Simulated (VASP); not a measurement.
# S8 in VASP: further runs

S8 is run at these levels: PBE+D3(BJ); tasks: single point, relaxation of cell and atoms.

Program: VASP 6.6.1. These are calculated values, not measurements. Logs are shortened: lines on timing, memory, paths and dates and some standing lists are left out, and cuts for length are marked.

## 1. The cell of the first run

The cell holds a cluster in a box, 8 atoms: a = 16.830 Å, b = 16.830 Å, c = 20.448 Å, α = 90.00°, β = 90.00°, γ = 90.00°.

## 2. Single point, PBE+D3(BJ)

INCAR reads:

```
SYSTEM = S
PREC = Accurate
ENCUT = 520
EDIFF = 1E-6
ISMEAR = 0
SIGMA = 0.02
LREAL = .FALSE.
LASPH = .TRUE.
NELM = 100
ALGO = Normal
ISIF = 2
LWAVE = .FALSE.
LCHARG = .FALSE.
GGA = PE
IVDW = 12
NBANDS = 34
```

KPOINTS reads:

```
Automatic mesh
0
G
  2 2 1
  0 0 0
```

POSCAR reads:

```
S
1.0
   16.8298862524      0.0000000000      0.0000000000
    0.0000000000     16.8298862524      0.0000000000
    0.0000000000      0.0000000000     20.4475426748
S
8
Direct
    0.3586903949      0.5000000000      0.4160960645
    0.4000771746      0.4000771746      0.4639039355
    0.4000771746      0.5999228254      0.4639039355
    0.5000000000      0.3586903949      0.4160960645
    0.5000000000      0.6413096051      0.4160960645
    0.5999228254      0.4000771746      0.4639039355
    0.5999228254      0.5999228254      0.4639039355
    0.6413096051      0.5000000000      0.4160960645
```

Potentials or basis: VASP PAW PBE potentials, release 64 (S).

Command:

```sh
$ cat potpaw_PBE.64/S/POTCAR > POTCAR
$ mpirun -np 2 vasp_std > vasp.out
```

OUTCAR:

```text
SYSTEM = S
   PREC = Accurate
   ENCUT = 520
   EDIFF = 1E-6
   ISMEAR = 0
   LREAL = .FALSE.
   LASPH = .TRUE.
   NELM = 100
   ISIF = 2
   GGA = PE
   IVDW = 12
 IVDW          = 12

 ion  position               nearest neighbor table
   1  0.359  0.500  0.416-   2 2.07   3 2.07
   2  0.400  0.400  0.464-   1 2.07   4 2.07
   3  0.400  0.600  0.464-   1 2.07   5 2.07
   4  0.500  0.359  0.416-   2 2.07   6 2.07
   5  0.500  0.641  0.416-   3 2.07   7 2.07
   6  0.600  0.400  0.464-   4 2.07   8 2.07
   7  0.600  0.600  0.464-   5 2.07   8 2.07
   8  0.641  0.500  0.416-   6 2.07   7 2.07

  LATTYP: Found a simple tetragonal cell.
 ALAT       =    16.8298862524
 C/A-ratio  =     1.2149543002

  Lattice vectors:

 A1 = (  16.8298862524,   0.0000000000,   0.0000000000)
 A2 = (   0.0000000000,  16.8298862524,   0.0000000000)
 A3 = (   0.0000000000,   0.0000000000,  20.4475426748)

Analysis of symmetry for initial positions (statically):
=====================================================================
 Subroutine PRICEL returns:
 Original cell was already a primitive cell.

 Routine SETGRP: Setting up the symmetry group for a
 simple tetragonal supercell.

 Subroutine GETGRP returns: Found  8 space group operations
 (whereof  8 operations were pure point group operations)
 out of a pool of 16 trial point group operations.

The static configuration has the point symmetry C_4v.

Analysis of symmetry for dynamics (positions and initial velocities):
=====================================================================
 Subroutine PRICEL returns:
 Original cell was already a primitive cell.

 Routine SETGRP: Setting up the symmetry group for a
 simple tetragonal supercell.

 Subroutine GETGRP returns: Found  8 space group operations
 (whereof  8 operations were pure point group operations)
 out of a pool of 16 trial point group operations.

The dynamic configuration has the point symmetry C_4v.

 Subroutine INISYM returns: Found  8 space group operations
 (whereof  8 operations are pure point group operations),
 and found     1 'primitive' translations

----------------------------------------------------------------------------------------

                                     Primitive cell

  volume of cell :    5791.6657

  direct lattice vectors                    reciprocal lattice vectors
    16.829886252  0.000000000  0.000000000     0.059418108  0.000000000  0.000000000
     0.000000000 16.829886252  0.000000000     0.000000000  0.059418108  0.000000000
     0.000000000  0.000000000 20.447542675     0.000000000  0.000000000  0.048905632

  length of vectors
    16.829886252 16.829886252 20.447542675     0.059418108  0.059418108  0.048905632

  position of ions in fractional coordinates (direct lattice)
     0.358690395  0.500000000  0.416096065
     0.400077175  0.400077175  0.463903935
     0.400077175  0.599922825  0.463903935
     0.500000000  0.358690395  0.416096065
     0.500000000  0.641309605  0.416096065
     0.599922825  0.400077175  0.463903935
     0.599922825  0.599922825  0.463903935
     0.641309605  0.500000000  0.416096065

  ion indices of the primitive-cell ions
   primitive index   ion index
                 1           1
                 2           2
                 3           3
                 4           4
                 5           5
                 6           6
                 7           7
                 8           8

----------------------------------------------------------------------------------------

 KPOINTS: Automatic mesh

Automatic generation of k-mesh.
 Grid dimensions read from file:
 generate k-points for:    2    2    1

 Generating k-lattice:

  Cartesian coordinates                     Fractional coordinates (reciprocal lattice)
     0.029709054  0.000000000  0.000000000     0.500000000  0.000000000  0.000000000
     0.000000000  0.029709054  0.000000000     0.000000000  0.500000000  0.000000000
     0.000000000  0.000000000  0.048905632     0.000000000  0.000000000  1.000000000

  Length of vectors
     0.029709054  0.029709054  0.048905632

  Shift w.r.t. Gamma in fractional coordinates (k-lattice)
     0.000000000  0.000000000  0.000000000

 Subroutine IBZKPT returns following result:
 ===========================================

 Found      3 irreducible k-points:

 Following reciprocal coordinates:
            Coordinates               Weight
  0.000000  0.000000  0.000000      1.000000
  0.500000  0.000000  0.000000      2.000000
  0.500000  0.500000  0.000000      1.000000
   k-points           NKPTS =      3   k-points in BZ     NKDIM =      3   number of bands    NBANDS=     34
   number of dos      NEDOS =    301   number of ions     NIONS =      8
   total plane-waves  NPLWV = ******
   dimension x,y,z NGX =   126 NGY =  126 NGZ =  160
   dimension x,y,z NGXF=   252 NGYF=  252 NGZF=  320
   ions per type =               8
   NGX,Y,Z   is equivalent  to a cutoff of  12.45, 12.45, 13.01 a.u.
   NGXF,Y,Z  is equivalent  to a cutoff of  24.89, 24.89, 26.02 a.u.
 SYSTEM =  S
   PREC   = accura    normal or accurate (medium, high low for compatibility)
   ISTART =      0    job   : 0-new  1-cont  2-samecut
   ICHARG =      2    charge: 1-file 2-atom 10-const
   ISPIN  =      1    spin polarized calculation?
   LNONCOLLINEAR =      F non collinear calculations
   LSORBIT =      F    spin-orbit coupling
   LASPH  =      T    aspherical Exc in radial PAW
   ENCUT  =  520.0 eV  38.22 Ry    6.18 a.u.  31.29 31.29 38.02*2*pi/ulx,y,z
   NELM   =    100;   NELMIN=  2; NELMDL= -5     # of ELM steps
   EDIFF  = 0.1E-05   stopping-criterion for ELM
   LREAL  =      F    real-space projection
   EDIFFG = 0.1E-04   stopping-criterion for IOM
   NSW    =      0    number of steps for IOM
   IBRION =     -1    ionic relax: 0-MD 1-quasi-New 2-CG
   NFREE  =      0    steps in history (QN), initial steepest desc. (CG)
   ISIF   =      2    stress and relaxation
   ISYM   =      2    0-nonsym 1-usesym 2-fastsym
   POTIM  = 0.5000    time-step for ionic-motion
   TEBEG  =    0.0;   TEEND  =   0.0 temperature during run
   PSTRESS=    0.0 pullay stress
   NELECT =      48.0000    total number of electrons
   NUPDOWN=      -1.0000    fix difference up-down
   EMIN   =  10.00;   EMAX   =-10.00  energy-range for DOS
   EFERMI =   0.00;   METHOD = LEGACY
   ISMEAR =     0;   SIGMA  =   0.02  broadening in eV -4-tet -1-fermi 0-gaus
   EFERMI_NEDOS =   21; number of points for ismear=-14 and -15
   IALGO  =     38    algorithm
   IMIX   =      4    mixing-type and parameters
     AMIX     =   0.40;   BMIX     =  1.00
     AMIX_MAG =   1.60;   BMIX_MAG =  1.00
  volume/ion in A,a.u.               =     723.96      4885.51
  Fermi-wavevector in a.u.,A,eV,Ry     =   0.331299  0.626065  1.493367  0.109759
  Thomas-Fermi vector in A             =   1.227338
   LORBIT       =      0    0 simple, 1 ext, 2 COOP (PROOUT), +10 PAW based schemes
   GGA     = PE    functional components
   LHFCALC =     F    Hartree Fock is set to
   AEXX    =    0.0000 exact exchange contribution
   IVDW    =    12    specifies the selected vdW correction
   LEPSILON=     F    determine dielectric tensor
   LRPA    =     F    only Hartree local field effects (RPA)
 non-spin polarized calculation
 Gauss-broadening in eV      SIGMA  =   0.02
  energy-cutoff  :      520.00
  volume of cell :     5791.67
 maximum number of plane-waves:    155926
 NGX is ok and might be reduce to   126

 number of electron      48.0000002 magnetization

 Free energy of the ion-electron system (eV)
  ---------------------------------------------------
  ext. energy  EPLUGINS =         0.00000000
  ---------------------------------------------------
  free energy    TOTEN  =       -32.99732825 eV

  energy without entropy =      -32.99732825  energy(sigma->0) =      -32.99732825

 E-fermi :  -6.0848     XC(G=0):  -0.5135

 val. band max:       -6.2301699420   @ k =   0.5000   0.5000   0.0000
 cond. band min:      -2.8689950059   @ k =   0.5000   0.0000   0.0000
 fundamental gap:      3.3611749361
 Fermi energy:        -6.0848412205

 k-point     1 :       0.0000    0.0000    0.0000
  band No.  band energies     occupation
      1     -21.6189      2.00000
      2     -20.8243      2.00000
      3     -20.8243      2.00000
      4     -18.7295      2.00000
      5     -18.7295      2.00000
      6     -15.8856      2.00000
      7     -15.8856      2.00000
      8     -13.9649      2.00000
      9     -11.5331      2.00000
     10     -10.8573      2.00000
     11     -10.8573      2.00000
     12      -9.9965      2.00000
     13      -9.3058      2.00000
     14      -9.3056      2.00000
     15      -9.1393      2.00000
     16      -9.1393      2.00000
     17      -8.1675      2.00000
     18      -6.7746      2.00000
     19      -6.7746      2.00000
     20      -6.5668      2.00000
     21      -6.5667      2.00000
     22      -6.3143      2.00000
     23      -6.3143      2.00000
     24      -6.2302      2.00000
     25      -2.8689      0.00000
     26      -2.8689      0.00000
     27      -2.5430      0.00000
     28      -1.6879      0.00000
     29      -1.6879      0.00000
     30      -1.6549      0.00000
     31      -1.5041      0.00000
     32      -1.5037      0.00000
     33      -0.2343      0.00000
     34       0.2767      0.00000

 k-point     2 :       0.5000    0.0000    0.0000
  band No.  band energies     occupation
      1     -21.6189      2.00000
      2     -20.8243      2.00000
      3     -20.8243      2.00000
      4     -18.7295      2.00000
      5     -18.7295      2.00000
      6     -15.8856      2.00000
      7     -15.8856      2.00000
      8     -13.9649      2.00000
      9     -11.5331      2.00000
     10     -10.8573      2.00000
     11     -10.8573      2.00000
     12      -9.9965      2.00000
     13      -9.3058      2.00000
     14      -9.3056      2.00000
     15      -9.1393      2.00000
     16      -9.1393      2.00000
     17      -8.1675      2.00000
     18      -6.7746      2.00000
     19      -6.7746      2.00000
     20      -6.5668      2.00000
     21      -6.5667      2.00000
     22      -6.3143      2.00000
     23      -6.3143      2.00000
     24      -6.2302      2.00000
     25      -2.8690      0.00000
     26      -2.8689      0.00000
     27      -2.5430      0.00000
     28      -1.6882      0.00000
     29      -1.6879      0.00000
     30      -1.6549      0.00000
     31      -1.5040      0.00000
     32      -1.5038      0.00000
     33      -0.1898      0.00000
     34       0.1522      0.00000

 k-point     3 :       0.5000    0.5000    0.0000
  band No.  band energies     occupation
      1     -21.6189      2.00000
      2     -20.8243      2.00000
      3     -20.8243      2.00000
      4     -18.7295      2.00000
      5     -18.7295      2.00000
      6     -15.8856      2.00000
      7     -15.8856      2.00000
      8     -13.9649      2.00000
      9     -11.5331      2.00000
     10     -10.8573      2.00000
     11     -10.8573      2.00000
     12      -9.9965      2.00000
     13      -9.3058      2.00000
     14      -9.3056      2.00000
     15      -9.1393      2.00000
     16      -9.1393      2.00000
     17      -8.1675      2.00000
     18      -6.7746      2.00000
     19      -6.7746      2.00000
     20      -6.5668      2.00000
     21      -6.5667      2.00000
     22      -6.3143      2.00000
     23      -6.3143      2.00000
     24      -6.2302      2.00000
     25      -2.8690      0.00000
     26      -2.8690      0.00000
     27      -2.5429      0.00000
     28      -1.6882      0.00000
     29      -1.6882      0.00000
     30      -1.6549      0.00000
     31      -1.5039      0.00000
     32      -1.5038      0.00000
     33      -0.1447      0.00000
     34       0.2024      0.00000

------------------------ aborting loop because EDIFF is reached ----------------------------------------

 Edisp (eV)   -0.58245

 E8    (eV) :    -0.2380

  FORCE on cell =-STRESS in cart. coord.  units (eV):
  Direction    XX          YY          ZZ          XY          YZ          ZX
  --------------------------------------------------------------------------------------
  -------------------------------------------------------------------------------------
  Total      -0.76924    -0.76924    -0.47791     0.00000     0.00000     0.00000
  in kB      -0.21280    -0.21280    -0.13221     0.00000     0.00000     0.00000
  external pressure =       -0.19 kB  Pullay stress =        0.00 kB

 VOLUME and BASIS-vectors are now :
 -----------------------------------------------------------------------------
  energy-cutoff  :      520.00
  volume of cell :     5791.67
      direct lattice vectors                 reciprocal lattice vectors
    16.829886252  0.000000000  0.000000000     0.059418108  0.000000000  0.000000000
     0.000000000 16.829886252  0.000000000     0.000000000  0.059418108  0.000000000
     0.000000000  0.000000000 20.447542675     0.000000000  0.000000000  0.048905632

 POSITION                                       TOTAL-FORCE (eV/Angst)
 -----------------------------------------------------------------------------------
      6.03672      8.41494      8.50814         0.073655     -0.000000      0.106208
      6.73325      6.73325      9.48570         0.052269      0.052269     -0.106208
      6.73325     10.09663      9.48570         0.052269     -0.052269     -0.106208
      8.41494      6.03672      8.50814         0.000000      0.073655      0.106208
      8.41494     10.79317      8.50814         0.000000     -0.073655      0.106208
     10.09663      6.73325      9.48570        -0.052269      0.052269     -0.106208
     10.09663     10.09663      9.48570        -0.052269     -0.052269     -0.106208
     10.79317      8.41494      8.50814        -0.073655     -0.000000      0.106208
 -----------------------------------------------------------------------------------
    total drift:                               -0.000000      0.000000      0.001077

  FREE ENERGIE OF THE ION-ELECTRON SYSTEM (eV)
  ---------------------------------------------------
  free  energy   TOTEN  =       -33.5797813434 eV

  energy  without entropy=      -33.5797813434  energy(sigma->0) =      -33.57978134
```

Run time: 7.2 min. Hardware: 2 MPI ranks of AMD EPYC 9R45 (Zen 5), shared host; peak memory 2 GiB.

Results:

```
Free energy                     : -33.5798 eV
Largest force                   : 0.129 eV/Å
Gap between the frontier levels : 3.36 eV
Dispersion energy per atom      : -0.073 eV
```

Forces in eV/Å, atoms in the order of the input:
```
S    0.074  0.000  0.106
S    0.052  0.052 -0.106
S    0.052 -0.052 -0.106
S    0.000  0.074  0.106
S    0.000 -0.074  0.106
S   -0.052  0.052 -0.106
S   -0.052 -0.052 -0.106
S   -0.074  0.000  0.106
```

## 3. Relaxation of cell and atoms, PBE+D3(BJ)

INCAR reads:

```
ALGO = Normal
EDIFF = 1E-7
EDIFFG = -0.02
ENCUT = 600
GGA = PE
IBRION = 2
ISIF = 3
ISMEAR = 0
IVDW = 12
LASPH = T
LCHARG = F
LREAL = F
LWAVE = F
NELM = 100
NSW = 90
PREC = Accurate
SIGMA = 0.02
```

KPOINTS reads:

```
k-points
0
Gamma
  2 2 1
```

POSCAR reads:

```
S
1.0
   16.8291635000      0.0000000000      0.0000000000
    0.0000000000     16.8291635000      0.0000000000
    0.0000000000      0.0000000000     20.4474322100
S
8
Direct
    0.3598691600      0.5000000000      0.4163701100
    0.4009238100      0.4009238100      0.4636298900
    0.4009238100      0.5990761900      0.4636298900
    0.5000000000      0.3598691600      0.4163701100
    0.5000000000      0.6401308400      0.4163701100
    0.5990761900      0.4009238100      0.4636298900
    0.5990761900      0.5990761900      0.4636298900
    0.6401308400      0.5000000000      0.4163701100
```

Potentials or basis: VASP PAW PBE potentials, release 64 (S).

Command:

```sh
$ cat potpaw_PBE.64/S/POTCAR > POTCAR
$ mpirun -np 2 vasp_std > vasp.out
```

It took 23 min on 2 MPI ranks of AMD EPYC 9R45 (Zen 5), shared host; peak memory 2.5 GiB.

It converged, with:

```yaml
Free_energy: -33.5853 eV
Relaxed_cell: a = 16.887 Å, b = 16.887 Å, c = 20.483 Å, α = 90.00°, β = 90.00°, γ = 90.00°
Space_group_after_relaxing_to_0.1_Å: P4mm (No. 99)
Energy_gained_by_relaxing: 1.2 meV/atom
Ionic_steps: 3
Largest_force_after_relaxing: 0.019 eV/Å
Gap_between_the_frontier_levels: 3.41 eV
Dispersion_energy_per_atom: -0.073 eV
```

Forces on the atoms (eV/Å):
```
S   -0.008  0.000  0.017
S   -0.007 -0.007 -0.017
S   -0.007  0.007 -0.017
S    0.000 -0.008  0.017
S    0.000  0.008  0.017
S    0.007 -0.007 -0.017
S    0.007  0.007 -0.017
S    0.008  0.000  0.017
```

The path:
```tsv
step	energy change (eV)	largest force (eV/Å)	pressure (GPa)	volume (Å³)
1	0.0000	0.2270	0.03	5791.14
2	0.0062	0.3002	-0.04	5907.30
3	-0.0093	0.0194	0.00	5841.21
```

Final structure:
```
S
1.0
    16.88720    0.00000    0.00000
     0.00000   16.88720    0.00000
     0.00000    0.00000   20.48271
S
8
Direct
  0.35969 0.50000 0.41619
  0.40080 0.40080 0.46381
  0.40080 0.59920 0.46381
  0.50000 0.35969 0.41619
  0.50000 0.64031 0.41619
  0.59920 0.40080 0.46381
  0.59920 0.59920 0.46381
  0.64031 0.50000 0.41619
```

Levels at points of the mesh, in eV from the valence-band top:
| k point | band 21 | band 22 | band 23 | band 24 | band 25 | band 26 | band 27 | band 28 |
| --- | --- | --- | --- | --- | --- | --- | --- | --- |
| (0.00, 0.00, 0.00) | -0.33 | -0.07 | -0.07 | 0.00 | 3.41 | 3.41 | 3.73 | 4.57 |
| (0.50, 0.00, 0.00) | -0.33 | -0.07 | -0.07 | 0.00 | 3.41 | 3.41 | 3.73 | 4.57 |
| (0.50, 0.50, 0.00) | -0.33 | -0.07 | -0.07 | 0.00 | 3.41 | 3.41 | 3.73 | 4.57 |

Caveat: the relaxation moved the vacuum too, so the length across it says nothing of the material.
